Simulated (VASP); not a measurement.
Here is a VASP 6.6.1 calculation.

INCAR

```
PREC = Accurate
ENCUT = 600
EDIFF = 1E-6
ISMEAR = 0
SIGMA = 0.2
LREAL = F
LASPH = T
NELM = 120
ALGO = Normal
ISIF = 2
LWAVE = F
LCHARG = F
GGA = PE
NBANDS = 30
GGA_COMPAT = F
```

Contents of KPOINTS:

```
regular mesh
0
Gamma
  3 3 3
```

POSCAR

```
NbC7
1.0
    4.4715281134      0.0000000000      0.0000000000
    0.0000000000      4.4715281134      0.0000000000
    0.0000000000      0.0000000000      3.3162203841
Nb C
1 7
Direct
    0.0000000000      0.0000000000      0.8541595299
    0.7323954907      0.7323954907      0.4032379312
    0.2676045093      0.2676045093      0.4032379312
    0.2676045093      0.7323954907      0.4032379312
    0.7323954907      0.2676045093      0.4032379312
    0.5000000000      0.5000000000      0.4996854725
    0.5000000000      0.0000000000      0.2168767215
    0.0000000000      0.5000000000      0.2168767215
```

Potentials or basis: VASP PAW PBE potentials, release 64 (Nb_sv, C).

Launch:

```bash
$ cat potpaw_PBE.64/Nb_sv/POTCAR potpaw_PBE.64/C/POTCAR > POTCAR
$ mpirun -np 1 vasp_std > vasp.out
```

Task: Estimate the largest force.

Result: 0.035 eV/Å.

Task: Predict the band gap on the k mesh.

Result: Zero (an odd number of electrons rules out a gap without spin polarisation).

Forces in eV/Å, atoms in the order of the input:
```
Nb   0.000  0.000  0.029
C    0.002  0.002 -0.020
C   -0.002 -0.002 -0.020
C   -0.002  0.002 -0.020
C    0.002 -0.002 -0.020
C    0.000  0.000  0.035
C    0.000  0.000  0.008
C    0.000  0.000  0.008
```

Caveat: the k points lie up to 0.63 Å⁻¹ apart, too coarse for converged energies and pressures of a metal; an odd number of electrons without spin polarisation forces a metal; a magnetic or distorted state may lie lower.

The PBE single point behind this (8 atoms in its input) took 31 s (wall time) on one MPI rank of Intel Xeon (Emerald Rapids). The host was shared with other jobs, which can slow a run.
